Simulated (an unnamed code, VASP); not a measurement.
# Two plane-wave programs on HfSiO4

```
CELL_PARAMETERS angstrom
-3.32267 3.32290 3.00699
3.32259 -3.32271 3.00671
3.32283 3.32287 -3.00679
ATOMIC_POSITIONS crystal
Hf 0.75000 0.25000 0.49999
Hf 0.99999 0.99999 0.00000
Si 0.25001 0.75001 0.50001
Si 0.49998 0.49999 0.99999
O 0.13474 0.31891 0.81582
O 0.06895 0.75311 0.68421
O 0.50313 0.31893 0.18420
O 0.06894 0.38474 0.31583
O 0.61526 0.93106 0.68415
O 0.68104 0.86527 0.18415
O 0.24687 0.93109 0.31583
O 0.68108 0.49690 0.81582
```

Change from the starting cell: cell x1, atoms moved at random (sigma 0.1 Å) and cell strained at random (1.5 %), then relaxed without symmetry.

Alike in both runs: functional PBE; k mesh 4 × 4 × 4; occupations gaussian, width 0.1 eV; no spin polarisation.

The unnamed code relaxed the structure, and its values are those at the end. VASP's run is a single point on that final structure, the one shown.

```csv
,VASP,unnamed code
version,VASP 6.6.1,unnamed code
potentials or method,"VASP PAW PBE potentials, release 64 (Hf_pv, Si, O)","scalar-relativistic, plane waves, PAW"
plane-wave cutoff (eV),520,420
valence electrons in the cell,76,108
```

|  | VASP | unnamed code | unnamed code less VASP |
| --- | --- | --- | --- |
| gap on the k mesh at the Fermi level (eV) | 5.27 | 5.33 | +0.057 |
| least direct gap on the mesh (eV) | 5.60 | 5.66 | +0.061 |
| pressure (GPa) | -1.6 | 0.0 | +1.59 |
| rms of the force components (eV/Å) | 0.088 | 0.001 | -0.0868 |

The functional is the same, so the differences come from potentials, cutoffs and numerics. VASP's potentials hold 76 valence electrons a cell and the unnamed code's 108, so a difference there can come from the potentials and not from the codes.

Neither program's run includes spin-orbit coupling.

Run times:

|  | unnamed code | VASP |
| --- | --- | --- |
| wall time | 278 s | not given |
| run on | 1 thread | 1 core |
| processor | Intel Xeon at 2.7 GHz | Intel Xeon 6975P-C (Granite Rapids) |
| launch command | `dft run input.yaml --threads 1 --pin off --max-ram 2560MiB --backend cpu --events-out ev --progress --plain --runs-dir out` | `mpirun -np 1 vasp_std > vasp.out` |

Each time is that of a single run on a host shared with other jobs, which can slow it. The unnamed code's time covers its whole relaxation, of 9 steps. The unnamed code was a development build. These times show the scale of the cost.
